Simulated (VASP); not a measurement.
Here is a VASP 6.6.1 calculation.

POSCAR

```
SnO2
1.0
    0.0000000000      0.0000000000     -3.2007107590
   -4.7598182097      0.0000000000      0.0000000000
   -0.7934616956      9.5201150501      0.0000000000
Sn O
4 8
Direct
    0.5000000000      0.4664099500      0.2015000000
    0.5000000000      0.3830599500      0.7015000000
    1.0000000000     -0.0752650500      0.4515000000
    1.0000000000     -0.1586150500      0.9515000000
    0.0000000000      0.6767209674      0.1044791092
    0.0000000000      0.5933709674      0.6044791092
    0.5000000000      0.1860492024      0.0485208908
    0.5000000000      0.1026992024      0.5485208908
    0.5000000000      0.7467706976      0.3544791092
    0.5000000000      0.6634206976      0.8544791092
    1.0000000000      0.2560989326      0.2985208908
    1.0000000000      0.1727489326      0.7985208908
```

Contents of INCAR.step1:

```
PREC     = Accurate       # precision mode
ENCUT    = 520            # plane-wave cutoff, eV
ISMEAR   = 0              # smearing method
SIGMA    = 0.05           # smearing width, eV
LREAL    = False          # projectors in reciprocal space
LASPH    = True           # aspherical terms in the spheres
NELM     = 100            # most SCF steps
NBANDS   = 64             # bands
GGA      = PE             # functional
ALGO     = Normal         # electronic algorithm
EDIFF    = 1E-4           # SCF threshold, eV
LWAVE    = True           # write WAVECAR
LCHARG   = False          # write CHGCAR
```

The input INCAR.step2:

```
PREC     = Accurate       # precision mode
ENCUT    = 520            # plane-wave cutoff, eV
EDIFF    = 1E-6           # SCF threshold, eV
ISMEAR   = 0              # smearing method
SIGMA    = 0.05           # smearing width, eV
LREAL    = False          # projectors in reciprocal space
LASPH    = True           # aspherical terms in the spheres
NELM     = 100            # most SCF steps
ALGO     = Normal         # electronic algorithm
ISIF     = 2              # what is computed and relaxed
LWAVE    = False          # write WAVECAR
LCHARG   = True           # write CHGCAR
METAGGA  = R2SCAN         # meta-GGA
LMIXTAU  = True         
LELF     = True           # ELF
LVHAR    = True         
NBANDS   = 64             # bands
ISTART   = 1
```

File KPOINTS:

```
Automatic mesh
0
Gamma
  8 6 3
```

Potentials or basis: VASP PAW PBE potentials, release 64 (Sn_d, O).

Launch:

```sh
$ cat potpaw_PBE.64/Sn_d/POTCAR potpaw_PBE.64/O/POTCAR > POTCAR
$ cp INCAR.step1 INCAR
$ mpirun -np 1 vasp_std > vasp.out
$ cp INCAR.step2 INCAR
$ mpirun -np 1 vasp_std > vasp.out
```

What does it give for the pressure?

10.1 GPa.

Predict the band gap on the k mesh.

0.26 eV.

Stress tensor (GPa, compression positive):
```
-1.57 20.10  0.00
20.10 26.23  0.00
 0.00  0.00  5.50
```

Caveat: the cell differs from its parent crystal (the part above a cut slid along it); the stress differs along the axes, from -2 to 26 GPa; semilocal functionals underestimate gaps, and a narrow one can read as zero; the PAW data sets were made with another functional, which shifts forces and pressure a little; spin-orbit coupling is left out, which moves the levels of the heavy elements.

The r2SCAN single point behind this (12 atoms in its input) took 32 min of wall time on one MPI rank of virtual AMD Turin. The host was shared with other jobs.
